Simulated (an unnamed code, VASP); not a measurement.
Two plane-wave programs on CdInS3O4

```
CELL_PARAMETERS angstrom
5.69080 0.00000 0.00000
0.00000 5.69080 0.00000
0.00000 0.00000 5.69080
ATOMIC_POSITIONS crystal
Cd 0.00000 0.00000 0.00000
In 0.50000 0.50000 0.50000
S 0.00000 0.50000 0.00000
S 0.00000 0.00000 0.50000
S 0.50000 0.00000 0.00000
O 0.21755 0.21755 0.21755
O 0.78245 0.78245 0.21755
O 0.21755 0.78245 0.78245
O 0.78245 0.21755 0.78245
```

Change from the starting cell: species swapped into the KTiCu3Se4 type (P-43m, No. 215).

Alike in both runs: functional PBE; k mesh 8 × 8 × 8; occupations gaussian, width 0.1 eV; no spin polarisation.

The unnamed code relaxed the structure, and its values are those at the end. VASP's run is a single point on that final structure, the one shown.

|  | VASP | unnamed code |
| --- | --- | --- |
| version | VASP 6.6.1 | unnamed code |
| potentials or method | VASP PAW PBE potentials, release 64 (Cd, In_d, S, O) | scalar-relativistic, plane waves, PAW |
| plane-wave cutoff (eV) | 520 | 420 |
| valence electrons in the cell | 67 | 75 |

The unnamed code gave:

```
gap on the k mesh at the Fermi level (eV) : none
pressure (GPa)                            : 0.0
rms of the force components (eV/Å)        : 0.001
```

**Question.** Estimate VASP's values.

**Answer.** gap on the k mesh at the Fermi level (eV): none; pressure (GPa): 0.3; rms of the force components (eV/Å): 0.048.

A gap of «none» marks a metal or a gap that the smearing closes. VASP's potentials hold 67 valence electrons a cell and the unnamed code's 75, so a difference there can come from the potentials and not from the codes.

How long it took:

- unnamed code: 6.6 min of wall time on 1 thread of an Arm Neoverse V1, started by `dft run input.yaml --threads 1 --pin off --max-ram 2560MiB --backend cpu --events-out ev --progress --plain --runs-dir out`.

Each run was timed once on a host shared with other jobs, which can slow it. The unnamed code's time covers its whole relaxation, of 11 steps. The unnamed code was a development build.
